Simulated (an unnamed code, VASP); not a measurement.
# One calculation of SiGe2, two programs

```
CELL_PARAMETERS angstrom
4.02269 0.00000 0.00000
-2.01134 3.48375 0.00000
0.00000 0.00000 17.78426
ATOMIC_POSITIONS crystal
Ge 0.33333 0.66667 0.26339
Ge 0.66667 0.33333 0.22492
Si 0.77778 0.55556 0.42084
```

Alike in both runs: task single point; functional PBE; dispersion D3(BJ); k mesh 9 × 9 × 1; occupations gaussian, width 0.1 eV; collinear spin.

|  | VASP | unnamed code |
| --- | --- | --- |
| version | VASP 6.6.1 | unnamed code |
| potentials or method | VASP PAW PBE potentials, release 64 (Ge_d, Si) | scalar-relativistic, plane waves, PAW |
| plane-wave cutoff (eV) | 410 | 420 |
| valence electrons in the cell | 32 | 32 |

VASP gave:

```
gap on the k mesh at the Fermi level (eV) : none
rms of the force components (eV/Å)        : 0.600
net moment per atom (μB)                  : 0.00
```

Task: Estimate the unnamed code's values.

Result: gap on the k mesh at the Fermi level (eV): none; rms of the force components (eV/Å): 0.602; net moment per atom (μB): 0.00.

Atom by atom the forces differ by 0.002 eV/Å (rms over components). A gap of «none» marks a metal or a gap that the smearing closes. The unnamed code's warnings: seeded moment not kept.

Time and hardware:

- unnamed code: 19 s of wall time on 1 thread of an AMD EPYC 9R45 (Zen 5), started by `dft run input.yaml --threads 1 --pin off --max-ram 3072MiB --backend cpu --events-out ev --progress --plain --runs-dir out`.

Each time is that of a single run on a host shared with other jobs, which can slow it. A run may also have computed things that aren't shown. The unnamed code was a development build. These times show the scale of the cost.
